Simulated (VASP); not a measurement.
# InAs (P1) in VASP: a series of runs, part 2 of 2

VASP 6.6.1. Earlier steps stand in the parts before.

### Step 3. Single point, r2SCAN

Input file POSCAR:

```
InAs
1.0
    0.0000000000      6.1091809311      6.1091809311
    6.1091809311      0.0000000000      6.1091809311
    6.1091809311      6.1091809311      0.0000000000
In As
8 8
Direct
   -0.0012590067     -0.0035426189      0.0029736392
    0.0004511243      0.0022048782      0.4982910204
    0.0024768459      0.4964253857      0.0005515469
   -0.0028992430      0.5033928500      0.4988614733
    0.4996485674     -0.0002842443     -0.0005651330
    0.5009167406      0.0019325013      0.4955227279
    0.4985128177      0.4993348592      0.0004177319
    0.5020970953      0.4993689063      0.5015146931
    0.1249751004      0.1222812859      0.1292987569
    0.1271550162      0.1268757643      0.6238528606
    0.1299548186      0.6201992612      0.1269035094
    0.1242988231      0.6232614557      0.6246739200
    0.6234546894      0.1265604193      0.1222066441
    0.6243952410      0.1290795786      0.6245743158
    0.6209658124      0.6263367452      0.1268295224
    0.6248846683      0.6271947980      0.6253876818
```

Input file INCAR.step1:

```
  PREC = Accurate
  ENCUT = 520
  ISMEAR = -1
  SIGMA = 0.052
  LREAL = Auto
  LASPH = T
  NELM = 60
  NBANDS = 86
  GGA = PE
  ALGO = Normal
  EDIFF = 1E-4
  LWAVE = T
  LCHARG = F
```

Input file INCAR.step2:

```
  PREC = Accurate
  ENCUT = 520
  EDIFF = 1E-6
  ISMEAR = -1
  SIGMA = 0.052
  LREAL = Auto
  LASPH = T
  NELM = 60
  ALGO = Normal
  ISIF = 2
  LWAVE = F
  LCHARG = F
  METAGGA = R2SCAN
  LMIXTAU = T
  NBANDS = 86
  ISTART = 1
```

Input file KPOINTS:

```
Automatic mesh
0
Gamma
  2 2 2
```

Potentials or basis: VASP PAW PBE potentials, release 64 (In_d, As).

Launch:

```console
> cat potpaw_PBE.64/In_d/POTCAR potpaw_PBE.64/As/POTCAR > POTCAR
> cp INCAR.step1 INCAR
> mpirun -np 1 vasp_std > vasp.out
> cp INCAR.step2 INCAR
> mpirun -np 1 vasp_std > vasp.out
```

OUTCAR:

```text
PREC = Accurate
   ENCUT = 520
   EDIFF = 1E-6
   ISMEAR = -1
   LREAL = Auto
   LASPH = T
   NELM = 60
   ISIF = 2
   METAGGA = R2SCAN
   ISTART = 1

 ion  position               nearest neighbor table
   1  0.999  0.996  0.003-  13 2.65  11 2.65   9 2.67  10 2.67
   2  0.000  0.002  0.498-   9 2.60  14 2.65  10 2.66  12 2.67
   3  0.002  0.496  0.001-   9 2.64  12 2.65  11 2.66  15 2.69
   4  0.997  0.503  0.499-  11 2.62  16 2.63  12 2.63  10 2.66
   5  0.500  1.000  0.999-  15 2.63  13 2.63   9 2.64  14 2.64
   6  0.501  0.002  0.496-  13 2.63  10 2.64  16 2.64  14 2.68
[... 8 lines left out ...]
  15  0.621  0.626  0.127-   5 2.63   8 2.64   7 2.65   3 2.69
  16  0.625  0.627  0.625-   4 2.63   8 2.64   6 2.64   7 2.65

  LATTYP: Found a face centered cubic cell.
 ALAT       =    12.2183618622

  Lattice vectors:

 A1 = (   0.0000000000,   6.1091809311,   6.1091809311)
 A2 = (   6.1091809311,   0.0000000000,   6.1091809311)
 A3 = (   6.1091809311,   6.1091809311,   0.0000000000)

Analysis of symmetry for initial positions (statically):
=====================================================================
 Subroutine PRICEL returns:
 Original cell was already a primitive cell.

 Routine SETGRP: Setting up the symmetry group for a
 face centered cubic supercell.

 Subroutine GETGRP returns: Found  1 space group operations
 (whereof  1 operations were pure point group operations)
 out of a pool of 48 trial point group operations.

The static configuration has the point symmetry C_1 .

Analysis of symmetry for dynamics (positions and initial velocities):
=====================================================================
 Subroutine PRICEL returns:
 Original cell was already a primitive cell.
[... 137 lines left out ...]
   IMIX   =      4    mixing-type and parameters
     AMIX     =   0.40;   BMIX     =  1.00
     AMIX_MAG =   1.60;   BMIX_MAG =  1.00
  volume/ion in A,a.u.               =      28.50       192.33
  Fermi-wavevector in a.u.,A,eV,Ry     =   1.114815  2.106694 16.909480  1.242812
  Thomas-Fermi vector in A             =   2.251413
   LORBIT       =      0    0 simple, 1 ext, 2 COOP (PROOUT), +10 PAW based schemes
   METAGGA = R2SCAN    functional components
   LHFCALC =     F    Hartree Fock is set to
   AEXX    =    0.0000 exact exchange contribution
   IVDW    =     0    specifies the selected vdW correction
   LEPSILON=     F    determine dielectric tensor
   LRPA    =     F    only Hartree local field effects (RPA)
 non-spin polarized calculation
  energy-cutoff  :      520.00
  volume of cell :      456.01
 maximum number of plane-waves:     12339
   NGX = 33   NGY = 33   NGZ = 33

 number of electron     143.9999997 magnetization

 Free energy of the ion-electron system (eV)
  ---------------------------------------------------
  ext. energy  EPLUGINS =         0.00000000
  ---------------------------------------------------
  free energy    TOTEN  =      -303.45589298 eV

  energy without entropy =     -303.42838256  energy(sigma->0) =     -303.44213777

 E-fermi :   4.0826     XC(G=0):  -9.5019

 val. band max:        4.0700423414   @ k =   0.0000   0.0000   0.0000
 cond. band min:       5.2051524264   @ k =   0.0000   0.0000   0.0000
 fundamental gap:      1.1351100850
 Fermi energy:         4.0826358401

 k-point     1 :       0.0000    0.0000    0.0000
  band No.  band energies     occupation
      1     -11.0213      2.00000
      2     -11.0181      2.00000
      3     -11.0044      2.00000
      4     -10.9588      2.00000
      5     -10.9535      2.00000
      6     -10.9438      2.00000
[... 685 lines left out ...]
     83       8.5417      0.00000
     84       8.5781      0.00000
 [bands above 84 left out]

------------------------ aborting loop because EDIFF is reached ----------------------------------------

  FORCE on cell =-STRESS in cart. coord.  units (eV):
  Direction    XX          YY          ZZ          XY          YZ          ZX
  --------------------------------------------------------------------------------------
  -------------------------------------------------------------------------------------
  Total        1.2094516      1.1948205      1.2228046     -0.1556157     -0.3917344     -0.3005283
  in kB        4.2493266      4.1979212      4.2962416     -0.5467454     -1.3763323     -1.0558859
  external PRESSURE =       4.2478298 kB  Pullay stress =       0.0000000 kB

 VOLUME and BASIS-vectors are now :
 -----------------------------------------------------------------------------
  energy-cutoff  :      520.00
  volume of cell :      456.01
      direct lattice vectors                 reciprocal lattice vectors
     0.000000000  6.109180931  6.109180931    -0.081844032  0.081844032  0.081844032
     6.109180931  0.000000000  6.109180931     0.081844032 -0.081844032  0.081844032
     6.109180931  6.109180931  0.000000000     0.081844032  0.081844032 -0.081844032

 POSITION                                       TOTAL-FORCE (eV/Angst)
 -----------------------------------------------------------------------------------
      6.10570      6.11966     12.18903        -0.072047     -0.012656      0.158505
      3.05762      3.04691      0.01623         0.135558      0.284159     -0.198418
      3.03612      0.01850      3.04788         0.142184     -0.163352     -0.064181
      6.12295      9.13910      9.16679        -0.075021      0.178102     -0.076498
     12.21317      9.15817      9.15989        -0.036553     -0.049158     -0.020425
      3.03904      6.08743      3.07200         0.155294      0.096878      0.069454
[... 8 lines left out ...]
      4.60123      4.56842      7.62000        -0.210952      0.186776      0.133842
      7.65225      7.63814      7.64918         0.038422     -0.073070     -0.039742
 -----------------------------------------------------------------------------------
    total drift:                                0.002396      0.015046     -0.001123

  FREE ENERGIE OF THE ION-ELECTRON SYSTEM (eV)
  ---------------------------------------------------
  free  energy   TOTEN  =      -303.4558929779 eV

  energy  without entropy=     -303.4283825576  energy(sigma->0) =     -303.44213777
```

OUTCAR.step1:

```text
PREC = Accurate
   ENCUT = 520
   ISMEAR = -1
   LREAL = Auto
   LASPH = T
   NELM = 60
[... 943 lines left out ...]
     12.21317      9.15817      9.15989        -0.036106     -0.050616     -0.017509
      3.03904      6.08743      3.07200         0.144895      0.099469      0.074630
[... 8 lines left out ...]
      4.60123      4.56842      7.62000        -0.207028      0.181456      0.127945
      7.65225      7.63814      7.64918         0.046718     -0.069143     -0.040077
 -----------------------------------------------------------------------------------
    total drift:                                0.002647      0.014986     -0.000756

  FREE ENERGIE OF THE ION-ELECTRON SYSTEM (eV)
  ---------------------------------------------------
  free  energy   TOTEN  =       -60.5658977980 eV

  energy  without entropy=      -60.5412550770  energy(sigma->0) =      -60.55357644
```

OSZICAR.step1:

```text
N       E                     dE             d eps       ncg     rms          rms(c)
DAV:   1     0.154987542291E+04    0.15499E+04   -0.61647E+04  1376   0.185E+03
DAV:   2     0.201881636116E+03   -0.13480E+04   -0.13161E+04  1376   0.506E+02
DAV:   3    -0.419447235543E+02   -0.24383E+03   -0.22980E+03  1548   0.218E+02
DAV:   4    -0.619443215184E+02   -0.20000E+02   -0.19660E+02  1624   0.602E+01
DAV:   5    -0.628320899301E+02   -0.88777E+00   -0.88421E+00  1832   0.122E+01    0.145E+01
DAV:   6    -0.607241226977E+02    0.21080E+01   -0.41063E+00  1792   0.148E+01    0.680E+00
DAV:   7    -0.605540580611E+02    0.17006E+00   -0.23405E+00  1976   0.512E+00    0.202E+00
DAV:   8    -0.605674878003E+02   -0.13430E-01   -0.35427E-01  1786   0.413E+00    0.101E+00
DAV:   9    -0.605643924289E+02    0.30954E-02   -0.25424E-02  1856   0.120E+00    0.710E-01
DAV:  10    -0.605651495041E+02   -0.75708E-03   -0.12398E-02  1716   0.695E-01    0.287E-01
DAV:  11    -0.605658399599E+02   -0.69046E-03   -0.20735E-03  1624   0.317E-01    0.885E-02
DAV:  12    -0.605658977980E+02   -0.57838E-04   -0.12345E-04   904   0.623E-02
   1 F= -.60565898E+02 E0= -.60553576E+02  d E =-.246427E-01
```

Wall time 57 min (1 thread of Intel Xeon Platinum 8259CL at 2.50GHz (Skylake/Cascade Lake), shared host); peak memory 0.73 GiB.

What came out:

```yaml
Free_energy: -303.4559 eV
Pressure: 0.4 GPa
Largest_force: 0.434 eV/Å
```

Forces in eV/Å, atoms in the order of the input:
```
In  -0.072 -0.013  0.159
In   0.136  0.284 -0.198
In   0.142 -0.163 -0.064
In  -0.075  0.178 -0.076
In  -0.037 -0.049 -0.020
In   0.155  0.097  0.069
In  -0.033  0.157  0.258
In   0.136 -0.212  0.007
As  -0.210 -0.242  0.049
As   0.086 -0.009 -0.180
As   0.096 -0.402 -0.132
As   0.163  0.079  0.171
As  -0.070  0.129  0.037
As  -0.246  0.052 -0.172
As  -0.211  0.187  0.134
As   0.038 -0.073 -0.040
```

Stress tensor (GPa, compression positive):
```
 0.42 -0.05 -0.11
-0.05  0.42 -0.14
-0.11 -0.14  0.43
```

Caveat: the k points lie up to 0.45 Å⁻¹ apart; the PAW data sets were made with another functional, which shifts forces and pressure a little; spin-orbit coupling is left out, which moves the levels of the heavy elements.
